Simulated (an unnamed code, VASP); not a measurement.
# Tl3ICl2 in VASP and in the unnamed code

```
Tl I Cl
1.0
     4.00264    0.00000    0.00000
     0.00000    4.00264    0.00000
     0.00000    0.00000   12.08123
Tl I Cl
3 1 2
Direct
  0.50000 0.50000 0.18559
  0.50000 0.50000 0.50000
  0.50000 0.50000 0.81441
  0.00000 0.00000 0.00000
  0.00000 0.00000 0.34122
  0.00000 0.00000 0.65878
```

Change from the starting cell: species swapped into the Mg3HgAu2 type (P4/mmm, No. 123).

Alike in both runs: functional PBE; k mesh 3 × 3 × 1; occupations gaussian, width 0.15 eV; no spin polarisation.

The unnamed code relaxed the structure, and its values are those at the end. VASP's run is a single point on that final structure, the one shown.

|  | VASP | unnamed code |
| --- | --- | --- |
| version | VASP 6.6.1 | unnamed code |
| potentials or method | VASP PAW PBE potentials, release 64 (Tl_d, I, Cl) | scalar-relativistic, plane waves, PAW |
| plane-wave cutoff (eV) | 500 | 420 |
| valence electrons in the cell | 60 | 70 |

The unnamed code gave:

```
gap on the k mesh at the Fermi level (eV) : 2.83
least direct gap on the mesh (eV)         : 2.83
pressure (GPa)                            : 0.4
rms of the force components (eV/Å)        : 0.012
```

Estimate VASP's values.

gap on the k mesh at the Fermi level (eV): 2.82; least direct gap on the mesh (eV): 2.83; pressure (GPa): 0.4; rms of the force components (eV/Å): 0.012.

VASP's potentials hold 60 valence electrons a cell and the unnamed code's 70, so a difference there can come from the potentials and not from the codes.

The k mesh is coarse, so the values compare programs but aren't converged. Neither program's run includes spin-orbit coupling.

Cost of the runs:

- unnamed code: 17 s of wall time on 1 thread of an Intel Xeon at 2.5 GHz (Skylake/Cascade Lake), started by `dft run input.yaml --threads 1 --pin off --max-ram 2560MiB --backend cpu --events-out ev --progress --plain --runs-dir out`.

Each run was timed once on a shared host, so it is rough. The unnamed code's time covers its whole relaxation, of 3 steps. The unnamed code was a development build.
